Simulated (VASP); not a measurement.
Write the native input for VASP 6.6.1 that does the following.

```
Task                   : single point
Functional             : PBEsol
Dispersion             : D3(BJ)
Potentials or basis    : VASP PAW PBE potentials, release 64 (S, W_sv)
Cutoff                 : 400 eV
k mesh                 : 12 × 12 × 1
Occupations            : gaussian, width 0.03 eV
Spin                   : no spin polarisation
Dipole correction      : yes
Further INCAR settings : ALGO = Normal; EDIFF = 1e-06; NBANDS = 20; NELMDL = -8
```

The structure of WS2 lies in POSCAR:

```
WS2
1.0
    3.1238470492      0.0000000000      0.0000000000
   -1.5619235246      2.7053309022      0.0000000000
    0.0000000000      0.0000000000     30.0800000023
S W
2 1
Direct
    0.6666666667      0.3333333333      0.2326289488
    0.6666666667      0.3333333333      0.3371848809
    0.3333333333      0.6666666667      0.2849069149
```

These files were run (other wordings do the same):

INCAR

```
SYSTEM = WS2
PREC = Accurate ; ENCUT = 400
EDIFF = 1E-6 ; ISMEAR = 0
SIGMA = 0.03 ; LREAL = .False.
LASPH = .True. ; NELM = 120
ALGO = Normal ; ISIF = 2
LWAVE = .False. ; LCHARG = .False.
LDIPOL = .True. ; IDIPOL = 3
DIPOL = 0.5 0.5 0.285 ; GGA = PS
IVDW = 12 ; NBANDS = 20
GGA_COMPAT = .False. ; NELMDL = -8
```

KPOINTS

```
Automatic mesh
0
Gamma
  12 12 1
  0 0 0
```

Potentials or basis: VASP PAW PBE potentials, release 64 (S, W_sv).

Run with:

```console
$ cat potpaw_PBE.64/S/POTCAR potpaw_PBE.64/W_sv/POTCAR > POTCAR
$ mpirun -np 1 vasp_std > vasp.out
```

Results of the run:

| Property | Result |
| --- | --- |
| Largest force | 0.020 eV/Å |
| Band gap on the k mesh | 1.99 eV (least direct gap 2.04 eV) |
| Dispersion energy per atom | -0.252 eV |

Caveat: the PAW data sets were made with another functional, which shifts forces and pressure a little; spin-orbit coupling is left out, which moves the levels of the heavy elements.

It took 2.9 min on 1 thread of Intel Xeon 8481C (shared host), peak memory 0.28 GiB.
